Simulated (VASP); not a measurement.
Here is a VASP 6.6.1 calculation.

INCAR

```
  ALGO = Normal
  EDIFF = 1E-6
  ENCUT = 520
  GGA = PS
  ISIF = 2
  ISMEAR = 0
  LASPH = True
  LCHARG = False
  LREAL = False
  LWAVE = False
  NBANDS = 19
  NELM = 100
  PREC = Accurate
  SIGMA = 0.01
```

File KPOINTS:

```
k-points
0
Gamma
  7 7 7
```

File POSCAR:

```
RaF2
1.0
    0.0000000000      3.1840000000      3.1840000000
    3.1840000000      0.0000000000      3.1840000000
    3.1840000000      3.1840000000      0.0000000000
Ra F
1 2
Direct
    0.0000000000      0.0000000000      0.0000000000
    0.7500000000      0.7500000000      0.7500000000
    0.2500000000      0.2500000000      0.2500000000
```

Potentials or basis: VASP PAW PBE potentials, release 64 (Ra_sv, F).

Run with:

```bash
$ cat potpaw_PBE.64/Ra_sv/POTCAR potpaw_PBE.64/F/POTCAR > POTCAR
$ mpirun -np 1 vasp_std > vasp.out
```

(1) What does it give for the band gap on the k mesh?

(2) What does it give for the pressure?

Answers

(1) 5.95 eV (least direct gap 6.10 eV).

(2) -1.0 GPa.

Caveat: the PAW data sets were made with another functional, which shifts forces and pressure a little; spin-orbit coupling is left out, which moves the levels of the heavy elements; an odd mesh through Γ misses points on the zone boundary, where band edges can lie.

The PBEsol single point behind this (3 atoms in its input) took 31 s on one MPI rank of Intel Xeon Platinum 8259CL (Skylake/Cascade Lake). The host was shared with other jobs.
